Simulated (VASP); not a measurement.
# GaN in VASP: a series of runs

Runs on GaN. Level: LDA. Tasks: single point.

Everything below comes from runs of VASP 6.6.1. Logs are shortened: lines on timing, memory, paths and dates and some standing lists are left out, and cuts for length are marked.

### Step 1. The cell of the first run

The cell holds a slab with vacuum, 2 atoms: a = 3.154 Å, b = 3.154 Å, c = 28.000 Å, α = 90.00°, β = 90.00°, γ = 120.00°.

### Step 2. Single point, LDA

INCAR

```
ALGO = Normal
DIPOL = 0.5 0.5 0.500
EDIFF = 1E-6
ENCUT = 520
GGA_COMPAT = F
IDIPOL = 3
ISIF = 2
ISMEAR = 0
LASPH = T
LCHARG = T
LDIPOL = T
LELF = T
LREAL = F
LVACPOTAV = T
LVHAR = T
LWAVE = F
NBANDS = 16
NELM = 120
NELMDL = -8
PREC = Accurate
SIGMA = 0.02
```

KPOINTS

```
k-points
0
Gamma
  12 12 1
```

POSCAR

```
GaN
1.0
    3.1539085161      0.0000000000      0.0000000000
   -1.5769542580      2.7313648962      0.0000000000
    0.0000000000      0.0000000000     28.0000000000
Ga N
1 1
Direct
    0.3333333333      0.6666666667      0.5000000000
    0.6666666667      0.3333333333      0.5000000000
```

Potentials or basis: VASP PAW LDA potentials, release 64 (Ga_d, N).

Command:

```sh
> cat potpaw_LDA.64/Ga_d/POTCAR potpaw_LDA.64/N/POTCAR > POTCAR
> mpirun -np 1 vasp_std > vasp.out
```

OUTCAR:

```text
EDIFF = 1E-6
   ENCUT = 520
   ISIF = 2
   ISMEAR = 0
   LASPH = T
   LREAL = F
   NELM = 120
   NELMDL = -8
   PREC = Accurate

 ion  position               nearest neighbor table
   1  0.333  0.667  0.500-   2 1.82   2 1.82   2 1.82
   2  0.667  0.333  0.500-   1 1.82   1 1.82   1 1.82

  LATTYP: Found a hexagonal cell.
 ALAT       =     3.1539085161
 C/A-ratio  =     8.8778732348

  Lattice vectors:

 A1 = (   3.1539085161,   0.0000000000,   0.0000000000)
 A2 = (  -1.5769542580,   2.7313648962,   0.0000000000)
 A3 = (   0.0000000000,   0.0000000000,  28.0000000000)

Analysis of symmetry for initial positions (statically):
=====================================================================
 Subroutine PRICEL returns:
 Original cell was already a primitive cell.

 Routine SETGRP: Setting up the symmetry group for a
 hexagonal supercell.

 Subroutine GETGRP returns: Found 12 space group operations
 (whereof 12 operations were pure point group operations)
 out of a pool of 24 trial point group operations.

The static configuration has the point symmetry D_3h.

Analysis of symmetry for dynamics (positions and initial velocities):
=====================================================================
 Subroutine PRICEL returns:
 Original cell was already a primitive cell.

 Routine SETGRP: Setting up the symmetry group for a
 hexagonal supercell.

 Subroutine GETGRP returns: Found 12 space group operations
 (whereof 12 operations were pure point group operations)
 out of a pool of 24 trial point group operations.

The dynamic configuration has the point symmetry D_3h.

 Subroutine INISYM returns: Found 12 space group operations
 (whereof 12 operations are pure point group operations),
 and found     1 'primitive' translations

----------------------------------------------------------------------------------------

                                     Primitive cell

  volume of cell :     241.2053

  direct lattice vectors                    reciprocal lattice vectors
     3.153908516  0.000000000  0.000000000     0.317066901  0.183058661  0.000000000
    -1.576954258  2.731364896  0.000000000     0.000000000  0.366117322  0.000000000
     0.000000000  0.000000000 28.000000000     0.000000000  0.000000000  0.035714286

  length of vectors
     3.153908516  3.153908516 28.000000000     0.366117322  0.366117322  0.035714286

  position of ions in fractional coordinates (direct lattice)
     0.333333333  0.666666667  0.500000000
     0.666666667  0.333333333  0.500000000

  ion indices of the primitive-cell ions
   primitive index   ion index
                 1           1
                 2           2

----------------------------------------------------------------------------------------

 KPOINTS: k-points

Automatic generation of k-mesh.
 Grid dimensions read from file:
 generate k-points for:   12   12    1

 Generating k-lattice:

  Cartesian coordinates                     Fractional coordinates (reciprocal lattice)
     0.026422242  0.015254888  0.000000000     0.083333333 -0.000000000  0.000000000
     0.000000000  0.030509777  0.000000000     0.000000000  0.083333333  0.000000000
     0.000000000  0.000000000  0.035714286     0.000000000  0.000000000  1.000000000

  Length of vectors
     0.030509777  0.030509777  0.035714286

  Shift w.r.t. Gamma in fractional coordinates (k-lattice)
     0.000000000  0.000000000  0.000000000

 Subroutine IBZKPT returns following result:
 ===========================================

 Found     19 irreducible k-points:

 Following reciprocal coordinates:
            Coordinates               Weight
  0.000000  0.000000  0.000000      1.000000
  0.083333  0.000000  0.000000      6.000000
  0.166667  0.000000  0.000000      6.000000
  0.250000  0.000000  0.000000      6.000000
  0.333333  0.000000  0.000000      6.000000
  0.416667  0.000000  0.000000      6.000000
[... 11 lines left out ...]
  0.333333  0.250000  0.000000     12.000000
  0.333333  0.333333  0.000000      2.000000
   k-points           NKPTS =     19   k-points in BZ     NKDIM =     19   number of bands    NBANDS=     16
   number of dos      NEDOS =    301   number of ions     NIONS =      2
   total plane-waves  NPLWV = 120960
   dimension x,y,z NGX =    24 NGY =   24 NGZ =  210
   dimension x,y,z NGXF=    48 NGYF=   48 NGZF=  420
   ions per type =               1   1
   NGX,Y,Z   is equivalent  to a cutoff of  12.65, 12.65, 12.47 a.u.
   NGXF,Y,Z  is equivalent  to a cutoff of  25.30, 25.30, 24.94 a.u.
 SYSTEM =  unknown system
   PREC   = accura    normal or accurate (medium, high low for compatibility)
   ISTART =      0    job   : 0-new  1-cont  2-samecut
   ICHARG =      2    charge: 1-file 2-atom 10-const
   ISPIN  =      1    spin polarized calculation?
   LNONCOLLINEAR =      F non collinear calculations
   LSORBIT =      F    spin-orbit coupling
   LASPH  =      T    aspherical Exc in radial PAW
   ENCUT  =  520.0 eV  38.22 Ry    6.18 a.u.   5.86  5.86 52.06*2*pi/ulx,y,z
   NELM   =    120;   NELMIN=  2; NELMDL= -8     # of ELM steps
   EDIFF  = 0.1E-05   stopping-criterion for ELM
   LREAL  =      F    real-space projection
   EDIFFG = 0.1E-04   stopping-criterion for IOM
   NSW    =      0    number of steps for IOM
   IBRION =     -1    ionic relax: 0-MD 1-quasi-New 2-CG
   NFREE  =      0    steps in history (QN), initial steepest desc. (CG)
   ISIF   =      2    stress and relaxation
   ISYM   =      2    0-nonsym 1-usesym 2-fastsym
   POTIM  = 0.5000    time-step for ionic-motion
   TEBEG  =    0.0;   TEEND  =   0.0 temperature during run
   PSTRESS=    0.0 pullay stress
   NELECT =      18.0000    total number of electrons
   NUPDOWN=      -1.0000    fix difference up-down
   EMIN   =  10.00;   EMAX   =-10.00  energy-range for DOS
   EFERMI =   0.00;   METHOD = LEGACY
   ISMEAR =     0;   SIGMA  =   0.02  broadening in eV -4-tet -1-fermi 0-gaus
   EFERMI_NEDOS =   21; number of points for ismear=-14 and -15
   IALGO  =     38    algorithm
   IMIX   =      4    mixing-type and parameters
     AMIX     =   0.40;   BMIX     =  1.00
     AMIX_MAG =   1.60;   BMIX_MAG =  1.00
  volume/ion in A,a.u.               =     120.60       813.87
  Fermi-wavevector in a.u.,A,eV,Ry     =   0.689239  1.302473  6.463459  0.475051
  Thomas-Fermi vector in A             =   1.770268
   LORBIT       =      0    0 simple, 1 ext, 2 COOP (PROOUT), +10 PAW based schemes
   GGA     = CA    functional components
   LHFCALC =     F    Hartree Fock is set to
   AEXX    =    0.0000 exact exchange contribution
   IVDW    =     0    specifies the selected vdW correction
   LEPSILON=     F    determine dielectric tensor
   LRPA    =     F    only Hartree local field effects (RPA)
 non-spin polarized calculation
 Gauss-broadening in eV      SIGMA  =   0.02
  energy-cutoff  :      520.00
  volume of cell :      241.21
 maximum number of plane-waves:      6518
 NGX is ok and might be reduce to    24
   NGX = 11   NGY = 11   NGZ =105

 dipolmoment           0.000000      0.000000      0.000000 electrons x Angstroem

 number of electron      18.0000008 magnetization

 dipolmoment           0.000000      0.000000     -0.000000 electrons x Angstroem

 Free energy of the ion-electron system (eV)
  ---------------------------------------------------
  ext. energy  EPLUGINS =         0.00000000
  ---------------------------------------------------
  free energy    TOTEN  =       -12.94333451 eV

  energy without entropy =      -12.94333451  energy(sigma->0) =      -12.94333451

 E-fermi :  -4.4901     XC(G=0):  -1.6634

 val. band max:       -4.6564917178   @ k =   0.3333   0.3333   0.0000
 cond. band min:      -2.1911364625   @ k =   0.0000   0.0000   0.0000
 fundamental gap:      2.4653552553
 Fermi energy:        -4.4901433743

 k-point     1 :       0.0000    0.0000    0.0000
  band No.  band energies     occupation
      1     -20.0747      2.00000
      2     -18.1141      2.00000
      3     -18.1141      2.00000
      4     -17.7810      2.00000
      5     -17.7810      2.00000
      6     -17.0578      2.00000
[... 8 lines left out ...]
     15       1.8845      0.00000
     16       2.1177      0.00000

 k-point     2 :       0.0833    0.0000    0.0000
  band No.  band energies     occupation
      1     -20.0161      2.00000
      2     -18.1155      2.00000
      3     -18.0914      2.00000
      4     -17.7913      2.00000
      5     -17.7825      2.00000
      6     -17.0213      2.00000
[... 8 lines left out ...]
     15       2.0415      0.00000
     16       2.2237      0.00000

 k-point     3 :       0.1667    0.0000    0.0000
  band No.  band energies     occupation
      1     -19.8606      2.00000
      2     -18.1112      2.00000
      3     -18.0286      2.00000
      4     -17.8189      2.00000
      5     -17.7865      2.00000
      6     -16.9044      2.00000
[... 8 lines left out ...]
     15       2.4910      0.00000
     16       2.5271      0.00000

 k-point     4 :       0.2500    0.0000    0.0000
  band No.  band energies     occupation
      1     -19.6663      2.00000
      2     -18.0847      2.00000
      3     -17.9401      2.00000
      4     -17.8555      2.00000
      5     -17.7919      2.00000
      6     -16.6854      2.00000
[... 8 lines left out ...]
     15       3.0174      0.00000
     16       3.1289      0.00000

 k-point     5 :       0.3333    0.0000    0.0000
  band No.  band energies     occupation
      1     -19.5039      2.00000
      2     -18.0339      2.00000
      3     -17.8911      2.00000
      4     -17.8484      2.00000
      5     -17.7974      2.00000
      6     -16.3493      2.00000
[... 8 lines left out ...]
     15       3.7772      0.00000
     16       3.8807      0.00000

 k-point     6 :       0.4167    0.0000    0.0000
  band No.  band energies     occupation
      1     -19.4108      2.00000
      2     -17.9843      2.00000
      3     -17.9164      2.00000
      4     -17.8013      2.00000
      5     -17.7791      2.00000
      6     -15.9682      2.00000
[... 8 lines left out ...]
     15       4.8428      0.00000
     16       4.8938      0.00000

 k-point     7 :       0.5000    0.0000    0.0000
  band No.  band energies     occupation
      1     -19.3825      2.00000
      2     -17.9644      2.00000
      3     -17.9256      2.00000
      4     -17.8028      2.00000
      5     -17.7532      2.00000
      6     -15.7798      2.00000
[... 8 lines left out ...]
     15       5.9851      0.00000
     16       6.0086      0.00000

 k-point     8 :       0.0833    0.0833    0.0000
  band No.  band energies     occupation
      1     -19.9089      2.00000
      2     -18.1163      2.00000
      3     -18.0467      2.00000
      4     -17.8098      2.00000
      5     -17.7856      2.00000
      6     -16.9443      2.00000
[... 8 lines left out ...]
     15       2.3500      0.00000
     16       2.4283      0.00000

 k-point     9 :       0.1667    0.0833    0.0000
  band No.  band energies     occupation
      1     -19.7334      2.00000
      2     -18.1060      2.00000
      3     -17.9672      2.00000
      4     -17.8407      2.00000
      5     -17.7914      2.00000
      6     -16.7740      2.00000
[... 8 lines left out ...]
     15       2.8221      0.00000
     16       2.9274      0.00000
[... 77 lines left out ...]
 k-point    14 :       0.2500    0.1667    0.0000
  band No.  band energies     occupation
      1     -19.4384      2.00000
      2     -18.0606      2.00000
      3     -17.8925      2.00000
      4     -17.8109      2.00000
      5     -17.8107      2.00000
      6     -16.1628      2.00000
[... 8 lines left out ...]
     15       4.1533      0.00000
     16       4.2311      0.00000

 k-point    15 :       0.3333    0.1667    0.0000
  band No.  band energies     occupation
      1     -19.3565      2.00000
      2     -18.0218      2.00000
      3     -17.9099      2.00000
      4     -17.8185      2.00000
      5     -17.7694      2.00000
      6     -15.7726      2.00000
[... 8 lines left out ...]
     15       5.1761      0.00000
     16       5.2126      0.00000

 k-point    16 :       0.4167    0.1667    0.0000
  band No.  band energies     occupation
      1     -19.3305      2.00000
      2     -18.0038      2.00000
      3     -17.9161      2.00000
      4     -17.8215      2.00000
      5     -17.7570      2.00000
      6     -15.5883      2.00000
[... 8 lines left out ...]
     15       6.3546      0.00000
     16       6.3928      0.00000

 k-point    17 :       0.2500    0.2500    0.0000
  band No.  band energies     occupation
      1     -19.3474      2.00000
      2     -18.0425      2.00000
      3     -17.9034      2.00000
      4     -17.8251      2.00000
      5     -17.7733      2.00000
      6     -15.7704      2.00000
[... 8 lines left out ...]
     15       5.0526      0.00000
     16       5.0890      0.00000

 k-point    18 :       0.3333    0.2500    0.0000
  band No.  band energies     occupation
      1     -19.2998      2.00000
      2     -18.0248      2.00000
      3     -17.9077      2.00000
      4     -17.8352      2.00000
      5     -17.7616      2.00000
      6     -15.4743      2.00000
[... 8 lines left out ...]
     15       6.1571      0.00000
     16       6.2051      0.00000

 k-point    19 :       0.3333    0.3333    0.0000
  band No.  band energies     occupation
      1     -19.2786      2.00000
      2     -18.0255      2.00000
      3     -17.9047      2.00000
      4     -17.8435      2.00000
      5     -17.7623      2.00000
      6     -15.3513      2.00000
[... 8 lines left out ...]
     15       6.9412      0.00000
     16       7.4376      0.00000

------------------------ aborting loop because EDIFF is reached ----------------------------------------

  FORCE on cell =-STRESS in cart. coord.  units (eV):
  Direction    XX          YY          ZZ          XY          YZ          ZX
  --------------------------------------------------------------------------------------
  -------------------------------------------------------------------------------------
  Total        0.2283598      0.2283598     -0.0139025      0.0000000      0.0000000      0.0000000
  in kB        1.5168528      1.5168528     -0.0923455      0.0000000      0.0000000      0.0000000
  external PRESSURE =       0.9804534 kB  Pullay stress =       0.0000000 kB

 VOLUME and BASIS-vectors are now :
 -----------------------------------------------------------------------------
  energy-cutoff  :      520.00
  volume of cell :      241.21
      direct lattice vectors                 reciprocal lattice vectors
     3.153908516  0.000000000  0.000000000     0.317066901  0.183058661  0.000000000
    -1.576954258  2.731364896  0.000000000     0.000000000  0.366117322  0.000000000
     0.000000000  0.000000000 28.000000000     0.000000000  0.000000000  0.035714286

 POSITION                                       TOTAL-FORCE (eV/Angst)
 -----------------------------------------------------------------------------------
     -0.00000      1.82091     14.00000         0.000000      0.000000      0.000000
      1.57695      0.91045     14.00000        -0.000000      0.000000      0.000000
 -----------------------------------------------------------------------------------
    total drift:                                0.000006     -0.000004     -0.000000

  FREE ENERGIE OF THE ION-ELECTRON SYSTEM (eV)
  ---------------------------------------------------
  free  energy   TOTEN  =       -12.9433345141 eV

  energy  without entropy=      -12.9433345141  energy(sigma->0) =      -12.94333451

 vacuum level on the upper side and lower side of the slab         0.976         0.976
```

It took 2.5 min on 1 thread of Intel Xeon (Emerald Rapids), shared host; peak memory 0.3 GiB.

What came out:

| Property | Result |
| --- | --- |
| Free energy | -12.9433 eV |
| Band gap on the k mesh | 2.47 eV (least direct gap 2.68 eV) |

Levels at points of the mesh, in eV from the valence-band top:
```csv
k point,band 6,band 7,band 8,band 9,band 10,band 11,band 12,band 13
"(0.00, 0.00, 0.00)",-12.40,-2.79,-0.21,-0.21,2.47,5.03,5.49,5.75
"(0.50, 0.00, 0.00)",-11.12,-6.30,-2.15,-0.37,4.75,5.51,8.43,9.54
```

### Step 3. Single point, LDA

INCAR

```
SYSTEM = GaN
ALGO     = Normal         ! electronic algorithm
DIPOL    = 0.5 0.5 0.500
EDIFF    = 1E-6           ! SCF threshold, eV
ENCUT    = 520            ! plane-wave cutoff, eV
GGA      = CA             ! functional
GGA_COMPAT= .FALSE.      
IDIPOL   = 3            
ISIF     = 2              ! what is computed and relaxed
ISMEAR   = 0              ! smearing method
LASPH    = .TRUE.         ! aspherical terms in the spheres
LCHARG   = .FALSE.        ! write CHGCAR
LDIPOL   = .TRUE.       
LREAL    = .FALSE.        ! projectors in reciprocal space
LWAVE    = .FALSE.        ! write WAVECAR
NBANDS   = 16             ! bands
NELM     = 120            ! most SCF steps
NELMDL   = -8           
PREC     = Accurate       ! precision mode
SIGMA    = 0.1            ! smearing width, eV
```

KPOINTS

```
k-points
0
G
  9 9 1
  0 0 0
```

POSCAR

```
GaN
1.0
    3.1539085161      0.0000000000      0.0000000000
   -1.5769542580      2.7313648962      0.0000000000
    0.0000000000      0.0000000000     28.0000000000
Ga N
1 1
Direct
    0.3333333333      0.6666666667      0.5000002836
    0.6666666667      0.3333333333      0.4999997164
```

Potentials or basis: VASP PAW LDA potentials, release 64 (Ga_d, N).

Command:

```sh
> cat potpaw_LDA.64/Ga_d/POTCAR potpaw_LDA.64/N/POTCAR > POTCAR
> mpirun -np 1 vasp_std > vasp.out
```

It took 78 s on 1 thread of Intel Xeon (Emerald Rapids), shared host; peak memory 0.27 GiB.

Results (log left out):

```
Free energy            : -12.9432 eV
Band gap on the k mesh : 2.47 eV (least direct gap 2.68 eV)
```

Levels at points of the mesh, in eV from the valence-band top:
```csv
k point,band 5,band 6,band 7,band 8,band 9,band 10,band 11,band 12,band 13,band 14
"(0.00, 0.00, 0.00)",-13.12,-12.40,-2.79,-0.21,-0.21,2.47,5.03,5.49,5.75,5.92
```
